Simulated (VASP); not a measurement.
# Cd (Fd-3m) in VASP: further runs

Runs on Cd. Level: PBEsol. Tasks: single point, relaxation of cell and atoms.

All numbers are computed with VASP 6.6.1; they aren't measurements. Logs are shortened: lines on timing, memory, paths and dates and some standing lists are left out, and cuts for length are marked.

**1. The cell of the first run**

Symmetry: Fd-3m, No. 227, cubic system. The conventional cell has a = 5.823 Å, b = 5.823 Å, c = 5.823 Å, α = 90.00°, β = 90.00°, γ = 90.00°. Cd (site symmetry -43m) has 4 Cd at 2.52 Å within 3.3 Å.

This isn't the form of Cd at room conditions, which is hcp.

**2. Single point, PBEsol**

Contents of INCAR:

```
SYSTEM = Cd
PREC = Accurate
ENCUT = 500
EDIFF = 1E-6
ISMEAR = 0
SIGMA = 0.1
LREAL = .FALSE.
LASPH = .TRUE.
NELM = 120
ALGO = Normal
ISIF = 2
LWAVE = .FALSE.
LCHARG = .FALSE.
GGA = PS
NBANDS = 19
GGA_COMPAT = .FALSE.
```

Contents of KPOINTS:

```
Automatic mesh
0
G
  6 6 6
  0 0 0
```

Contents of POSCAR:

```
Cd
1.0
    0.0000000000      2.9116177100      2.9116177100
    2.9116177100      0.0000000000      2.9116177100
    2.9116177100      2.9116177100      0.0000000000
Cd
2
Direct
    0.5000000000      0.5000000000      0.5000000000
    0.7500000000      0.7500000000      0.7500000000
```

Potentials or basis: VASP PAW PBE potentials, release 64 (Cd).

Command:

```bash
cat potpaw_PBE.64/Cd/POTCAR > POTCAR
mpirun -np 1 vasp_std > vasp.out
```

OUTCAR:

```text
SYSTEM = Cd
   PREC = Accurate
   ENCUT = 500
   EDIFF = 1E-6
   ISMEAR = 0
   LREAL = .FALSE.
   LASPH = .TRUE.
   NELM = 120
   ISIF = 2
   GGA = PS

 ion  position               nearest neighbor table
   1  0.500  0.500  0.500-   2 2.52   2 2.52   2 2.52   2 2.52
   2  0.750  0.750  0.750-   1 2.52   1 2.52   1 2.52   1 2.52

  LATTYP: Found a face centered cubic cell.
 ALAT       =     5.8232354200

  Lattice vectors:

 A1 = (   0.0000000000,   2.9116177100,   2.9116177100)
 A2 = (   2.9116177100,   0.0000000000,   2.9116177100)
 A3 = (   2.9116177100,   2.9116177100,   0.0000000000)

Analysis of symmetry for initial positions (statically):
=====================================================================
 Subroutine PRICEL returns:
 Original cell was already a primitive cell.

 Routine SETGRP: Setting up the symmetry group for a
 face centered cubic supercell.

 Subroutine GETGRP returns: Found 48 space group operations
 (whereof 24 operations were pure point group operations)
 out of a pool of 48 trial point group operations.

The static configuration has the point symmetry T_d .
 The point group associated with its full space group is O_h .

Analysis of symmetry for dynamics (positions and initial velocities):
=====================================================================
 Subroutine PRICEL returns:
 Original cell was already a primitive cell.

 Routine SETGRP: Setting up the symmetry group for a
 face centered cubic supercell.

 Subroutine GETGRP returns: Found 48 space group operations
 (whereof 24 operations were pure point group operations)
 out of a pool of 48 trial point group operations.

The dynamic configuration has the point symmetry T_d .
 The point group associated with its full space group is O_h .

 Subroutine INISYM returns: Found 48 space group operations
 (whereof 24 operations are pure point group operations),
 and found     1 'primitive' translations

----------------------------------------------------------------------------------------

                                     Primitive cell

  volume of cell :      49.3666

  direct lattice vectors                    reciprocal lattice vectors
     0.000000000  2.911617710  2.911617710    -0.171725841  0.171725841  0.171725841
     2.911617710  0.000000000  2.911617710     0.171725841 -0.171725841  0.171725841
     2.911617710  2.911617710  0.000000000     0.171725841  0.171725841 -0.171725841

  length of vectors
     4.117649254  4.117649254  4.117649254     0.297437882  0.297437882  0.297437882

  position of ions in fractional coordinates (direct lattice)
     0.500000000  0.500000000  0.500000000
     0.750000000  0.750000000  0.750000000

  ion indices of the primitive-cell ions
   primitive index   ion index
                 1           1
                 2           2

----------------------------------------------------------------------------------------

 KPOINTS: Automatic mesh

Automatic generation of k-mesh.
 Grid dimensions read from file:
 generate k-points for:    6    6    6

 Generating k-lattice:

  Cartesian coordinates                     Fractional coordinates (reciprocal lattice)
    -0.028620974  0.028620974  0.028620974     0.166666667  0.000000000  0.000000000
     0.028620974 -0.028620974  0.028620974     0.000000000  0.166666667  0.000000000
     0.028620974  0.028620974 -0.028620974     0.000000000  0.000000000  0.166666667

  Length of vectors
     0.049572980  0.049572980  0.049572980

  Shift w.r.t. Gamma in fractional coordinates (k-lattice)
     0.000000000  0.000000000  0.000000000

 Subroutine IBZKPT returns following result:
 ===========================================

 Found     16 irreducible k-points:

 Following reciprocal coordinates:
            Coordinates               Weight
  0.000000  0.000000  0.000000      1.000000
  0.166667  0.000000  0.000000      8.000000
  0.333333  0.000000  0.000000      8.000000
  0.500000  0.000000  0.000000      4.000000
  0.166667  0.166667  0.000000      6.000000
  0.333333  0.166667  0.000000     24.000000
[... 8 lines left out ...]
 -0.333333  0.333333  0.166667     24.000000
 -0.333333  0.500000  0.166667     12.000000
   k-points           NKPTS =     16   k-points in BZ     NKDIM =     16   number of bands    NBANDS=     19
   number of dos      NEDOS =    301   number of ions     NIONS =      2
   total plane-waves  NPLWV =  27000
   dimension x,y,z NGX =    30 NGY =   30 NGZ =   30
   dimension x,y,z NGXF=    60 NGYF=   60 NGZF=   60
   ions per type =               2
   NGX,Y,Z   is equivalent  to a cutoff of  12.11, 12.11, 12.11 a.u.
   NGXF,Y,Z  is equivalent  to a cutoff of  24.22, 24.22, 24.22 a.u.
 SYSTEM =  Cd
   PREC   = accura    normal or accurate (medium, high low for compatibility)
   ISTART =      0    job   : 0-new  1-cont  2-samecut
   ICHARG =      2    charge: 1-file 2-atom 10-const
   ISPIN  =      1    spin polarized calculation?
   LNONCOLLINEAR =      F non collinear calculations
   LSORBIT =      F    spin-orbit coupling
   LASPH  =      T    aspherical Exc in radial PAW
   ENCUT  =  500.0 eV  36.75 Ry    6.06 a.u.   7.51  7.51  7.51*2*pi/ulx,y,z
   NELM   =    120;   NELMIN=  2; NELMDL= -5     # of ELM steps
   EDIFF  = 0.1E-05   stopping-criterion for ELM
   LREAL  =      F    real-space projection
   EDIFFG = 0.1E-04   stopping-criterion for IOM
   NSW    =      0    number of steps for IOM
   IBRION =     -1    ionic relax: 0-MD 1-quasi-New 2-CG
   NFREE  =      0    steps in history (QN), initial steepest desc. (CG)
   ISIF   =      2    stress and relaxation
   ISYM   =      2    0-nonsym 1-usesym 2-fastsym
   POTIM  = 0.5000    time-step for ionic-motion
   TEBEG  =    0.0;   TEEND  =   0.0 temperature during run
   PSTRESS=    0.0 pullay stress
   NELECT =      24.0000    total number of electrons
   NUPDOWN=      -1.0000    fix difference up-down
   EMIN   =  10.00;   EMAX   =-10.00  energy-range for DOS
   EFERMI =   0.00;   METHOD = LEGACY
   ISMEAR =     0;   SIGMA  =   0.10  broadening in eV -4-tet -1-fermi 0-gaus
   EFERMI_NEDOS =   21; number of points for ismear=-14 and -15
   IALGO  =     38    algorithm
   IMIX   =      4    mixing-type and parameters
     AMIX     =   0.40;   BMIX     =  1.00
     AMIX_MAG =   1.60;   BMIX_MAG =  1.00
  volume/ion in A,a.u.               =      24.68       166.57
  Fermi-wavevector in a.u.,A,eV,Ry     =   1.287264  2.432576 22.545508  1.657048
  Thomas-Fermi vector in A             =   2.419289
   LORBIT       =      0    0 simple, 1 ext, 2 COOP (PROOUT), +10 PAW based schemes
   GGA     = PS    functional components
   LHFCALC =     F    Hartree Fock is set to
   AEXX    =    0.0000 exact exchange contribution
   IVDW    =     0    specifies the selected vdW correction
   LEPSILON=     F    determine dielectric tensor
   LRPA    =     F    only Hartree local field effects (RPA)
 non-spin polarized calculation
 Gauss-broadening in eV      SIGMA  =   0.10
  energy-cutoff  :      500.00
  volume of cell :       49.37
 maximum number of plane-waves:      1272
   NGX = 15   NGY = 15   NGZ = 15

 number of electron      24.0000012 magnetization

 Free energy of the ion-electron system (eV)
  ---------------------------------------------------
  ext. energy  EPLUGINS =         0.00000000
  ---------------------------------------------------
  free energy    TOTEN  =        -0.67462935 eV

  energy without entropy =       -0.66076003  energy(sigma->0) =       -0.66769469

 E-fermi :   1.7908     XC(G=0): -10.2591

 val. band max:        1.7303682094   @ k =  -0.3333   0.3333   0.1667
 cond. band min:       1.8347184592   @ k =   0.5000   0.3333   0.0000
 fundamental gap:      0.1043502498
 Fermi energy:         1.7908083163

 k-point     1 :       0.0000    0.0000    0.0000
  band No.  band energies     occupation
      1      -8.3130      2.00000
      2      -8.3130      2.00000
      3      -8.3130      2.00000
      4      -8.2517      2.00000
      5      -8.2517      2.00000
      6      -6.8723      2.00000
[... 11 lines left out ...]
     18      10.2272      0.00000
     19      10.5200      0.00000

 k-point     2 :       0.1667    0.0000    0.0000
  band No.  band energies     occupation
      1      -8.4266      2.00000
      2      -8.4266      2.00000
      3      -8.3024      2.00000
      4      -8.0845      2.00000
      5      -8.0845      2.00000
      6      -7.0333      2.00000
[... 11 lines left out ...]
     18      11.2394      0.00000
     19      12.0739      0.00000

 k-point     3 :       0.3333    0.0000    0.0000
  band No.  band energies     occupation
      1      -8.4477      2.00000
      2      -8.4477      2.00000
      3      -8.2851      2.00000
      4      -7.9989      2.00000
      5      -7.9989      2.00000
      6      -7.2357      2.00000
[... 11 lines left out ...]
     18      10.2565      0.00000
     19      14.0155      0.00000

 k-point     4 :       0.5000    0.0000    0.0000
  band No.  band energies     occupation
      1      -8.4206      2.00000
      2      -8.4206      2.00000
      3      -8.2754      2.00000
      4      -8.0190      2.00000
      5      -8.0190      2.00000
      6      -7.3288      2.00000
[... 11 lines left out ...]
     18       9.8060      0.00000
     19      15.9201      0.00000

 k-point     5 :       0.1667    0.1667    0.0000
  band No.  band energies     occupation
      1      -8.5073      2.00000
      2      -8.3445      2.00000
      3      -8.3445      2.00000
      4      -8.1270      2.00000
      5      -7.9241      2.00000
      6      -7.2655      2.00000
[... 11 lines left out ...]
     18      12.1308      0.00000
     19      13.1348      0.00000
[... 158 lines left out ...]
      2      -8.4363      2.00000
      3      -8.2996      2.00000
      4      -8.2996      2.00000
      5      -7.3207      2.00000
      6      -7.3207      2.00000
[... 11 lines left out ...]
     18      17.7229      0.00000
     19      18.4400      0.00000

 k-point    14 :       0.5000    0.3333    0.1667
  band No.  band energies     occupation
      1      -8.5752      2.00000
      2      -8.5342      2.00000
      3      -8.1783      2.00000
      4      -7.8556      2.00000
      5      -7.6329      2.00000
      6      -7.5628      2.00000
[... 11 lines left out ...]
     18      14.8078      0.00000
     19      15.1626      0.00000

 k-point    15 :      -0.3333    0.3333    0.1667
  band No.  band energies     occupation
      1      -8.6240      2.00000
      2      -8.5566      2.00000
      3      -8.0817      2.00000
      4      -7.7599      2.00000
      5      -7.6180      2.00000
      6      -7.5363      2.00000
[... 11 lines left out ...]
     18      12.7567      0.00000
     19      15.2217      0.00000

 k-point    16 :      -0.3333    0.5000    0.1667
  band No.  band energies     occupation
      1      -8.5911      2.00000
      2      -8.5911      2.00000
      3      -8.0065      2.00000
      4      -8.0065      2.00000
      5      -7.4119      2.00000
      6      -7.4119      2.00000
[... 11 lines left out ...]
     18      13.2842      0.00000
     19      18.4375      0.00000

------------------------ aborting loop because EDIFF is reached ----------------------------------------

  FORCE on cell =-STRESS in cart. coord.  units (eV):
  Direction    XX          YY          ZZ          XY          YZ          ZX
  --------------------------------------------------------------------------------------
  -------------------------------------------------------------------------------------
  Total        5.4577551      5.4577551      5.4577551      0.0000000      0.0000000      0.0000000
  in kB      177.1297752    177.1297752    177.1297752      0.0000000      0.0000000      0.0000000
  external PRESSURE =     177.1297752 kB  Pullay stress =       0.0000000 kB

 VOLUME and BASIS-vectors are now :
 -----------------------------------------------------------------------------
  energy-cutoff  :      500.00
  volume of cell :       49.37
      direct lattice vectors                 reciprocal lattice vectors
     0.000000000  2.911617710  2.911617710    -0.171725841  0.171725841  0.171725841
     2.911617710  0.000000000  2.911617710     0.171725841 -0.171725841  0.171725841
     2.911617710  2.911617710  0.000000000     0.171725841  0.171725841 -0.171725841

 POSITION                                       TOTAL-FORCE (eV/Angst)
 -----------------------------------------------------------------------------------
      2.91162      2.91162      2.91162        -0.000000     -0.000000     -0.000000
      4.36743      4.36743      4.36743         0.000000      0.000000      0.000000
 -----------------------------------------------------------------------------------
    total drift:                                0.000000     -0.000000     -0.000000

  FREE ENERGIE OF THE ION-ELECTRON SYSTEM (eV)
  ---------------------------------------------------
  free  energy   TOTEN  =        -0.6746293491 eV

  energy  without entropy=       -0.6607600342  energy(sigma->0) =       -0.66769469
```

Wall time 9.1 s (1 thread of Intel Xeon 8481C, shared host); peak memory 0.16 GiB.

Results:

```yaml
Free_energy: -0.6746 eV
Pressure: 17.7 GPa
Band_gap_on_the_k_mesh: zero (bands 12 and 13 overlap by 7.41 eV)
```

Levels at points of the mesh, in eV from the Fermi level:
```csv
k point,band 9,band 10,band 11,band 12,band 13,band 14,band 15,band 16
"(0.00, 0.00, 0.00)",-8.28,-8.19,-8.19,6.40,6.40,6.40,7.31,7.31
"(0.50, 0.00, 0.00)",-8.19,-8.19,-4.63,-3.55,3.85,3.85,7.26,7.82
"(0.50, 0.50, 0.00)",-8.08,-8.08,-3.12,-3.12,0.98,0.98,4.86,4.86
```

Caveat: the cell stands under pressure; the PAW data sets were made with another functional, which shifts forces and pressure a little.

[end of part 1 of 2]

The gap in the log of VASP goes by the Fermi energy; the results here count the filled bands.